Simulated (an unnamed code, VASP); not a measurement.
# Co: VASP beside the unnamed code

Contents of INCAR:

```
  PREC = Accurate
  ENCUT = 690
  EDIFF = 1E-6
  ISMEAR = -1
  SIGMA = 0.05
  LREAL = False
  LASPH = True
  NELM = 200
  ALGO = Normal
  ISIF = 2
  LWAVE = False
  LCHARG = False
  ISPIN = 2
  MAGMOM = 1.546
  LORBIT = 11
  LMAXMIX = 4
  GGA = CA
  NBANDS = 18
  GGA_COMPAT = False
```

KPOINTS

```
regular mesh
0
Gamma
  16 16 16
```

File POSCAR:

```
Co
1.0
    2.2550773701      0.0000000000      0.0000000000
    0.0000000000      2.2550773701      0.0000000000
    0.0000000000      0.0000000000      2.2550773701
Co
1
Direct
    0.0000000000      0.0000000000      0.0000000000
```

Input for the unnamed code:

```yaml
crystal:
  lattice:
    - [2.2550773701, 0.0, 0.0]
    - [0.0, 2.2550773701, 0.0]
    - [0.0, 0.0, 2.2550773701]
  atoms:
    - { symbol: Co, position: [0.0, 0.0, 0.0], spin: 1.546 }
hamiltonian:
  xc: lda
  pseudopotentials:
    kind: paw
    paw:
      Co: "pseudopotentials/Co.paw"
basis:
  ecutwfc: 420
  fft_grid_basis: typed
kpoints:
  mp_grid: { grid: [16, 16, 16], shift: [0, 0, 0] }
magnetization:
  spin_polarized: true
scf:
  occupations: { method: fermi_dirac, width: 0.05 }
  lower_state_search: "off"
output:
  stress: true
```

Alike in both runs: task single point; functional LDA; k mesh 16 × 16 × 16; occupations fermi-dirac, width 0.05 eV; collinear spin.

|  | VASP | unnamed code |
| --- | --- | --- |
| version | VASP 6.6.1 | unnamed code |
| potentials or method | VASP PAW LDA potentials, release 64 (Co_sv) | plane waves (420 eV) with PAW, scalar-relativistic |
| plane-wave cutoff (eV) | 690 | 420 |
| valence electrons in the cell | 17 | 17 |

```csv
,VASP,unnamed code,unnamed code less VASP
pressure (GPa),-1.0,0.5,+1.56
net moment per atom (μB),1.51,1.56,+0.049
size of the moment on the site where the two differ most (μB),1.50,1.55,+0.056
```

The unnamed code warns that its potentials were made for another functional, while VASP's fit it. LDA's correlation is that of Perdew and Zunger in VASP and of Perdew and Wang (1992) in the unnamed code. Site moments also hang on the region over which each program counts them.

Run times:

|  | VASP | unnamed code |
| --- | --- | --- |
| wall time | not given | 2.1 s |
| run on | 1 core | 2 threads |
| processor | Intel Xeon Platinum 8259CL (Skylake/Cascade Lake) | Arm Neoverse V2 |
| launch command | `mpirun -np 1 vasp_std > vasp.out` | not recorded |

Each run was timed once on a shared host, so it is rough. A run may also have computed things that aren't shown. The unnamed code was a development build. These times show the scale of the cost.
